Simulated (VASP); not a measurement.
Set up this calculation in VASP 6.6.1, as the native input.

```yaml
Task: single point
Functional: PBEsol
Potentials_or_basis: VASP PAW PBE potentials, release 64 (Mg, S)
Cutoff: 600 eV
k_mesh: 4 × 4 × 6
Occupations: gaussian, width 0.1 eV
Spin: no spin polarisation
Dipole_correction: no
Further_INCAR_settings: ALGO = Normal; EDIFF = 1e-06; NBANDS = 16
```

The structure of MgS lies in POSCAR:

```
MgS
1.0
    4.0971219928      0.0000000000      0.0000000000
    0.0000000000      5.7942055550      0.0000000000
    0.0000000000      0.0000000000      3.9173384956
Mg S
2 2
Direct
    0.0000000000      0.0000000000      0.0000000000
    0.5000000000      0.5000000000      0.4999970000
    0.5000000000      0.2500000000      0.0000000000
    0.0000000000      0.7500000000      0.4999970000
```

These files were run (other wordings do the same):

INCAR

```
ALGO     = Normal         # electronic algorithm
EDIFF    = 1E-6           # SCF threshold, eV
ENCUT    = 600            # plane-wave cutoff, eV
GGA      = PS             # functional
GGA_COMPAT= False        
ISIF     = 2              # what is computed and relaxed
ISMEAR   = 0              # smearing method
LASPH    = True           # aspherical terms in the spheres
LCHARG   = True           # write CHGCAR
LELF     = True           # ELF
LREAL    = False          # projectors in reciprocal space
LVHAR    = True         
LWAVE    = False          # write WAVECAR
NBANDS   = 16             # bands
NELM     = 120            # most SCF steps
PREC     = Accurate       # precision mode
SIGMA    = 0.1            # smearing width, eV
```

KPOINTS

```
k-points
0
Gamma
  4 4 6
```

Potentials or basis: VASP PAW PBE potentials, release 64 (Mg, S).

Launch:

```sh
$ cat potpaw_PBE.64/Mg/POTCAR potpaw_PBE.64/S/POTCAR > POTCAR
$ mpirun -np 1 vasp_std > vasp.out
```

Results of the run:

```
Pressure               : -1.6 GPa
Largest force          : 0.238 eV/Å
Band gap on the k mesh : 3.06 eV
```

Caveat: the PAW data sets were made with another functional, which shifts forces and pressure a little.

Run time: 82 s on 1 thread of Intel(R) Xeon(R) Processor (Emerald Rapids), on a shared host, peak memory 0.25 GiB.
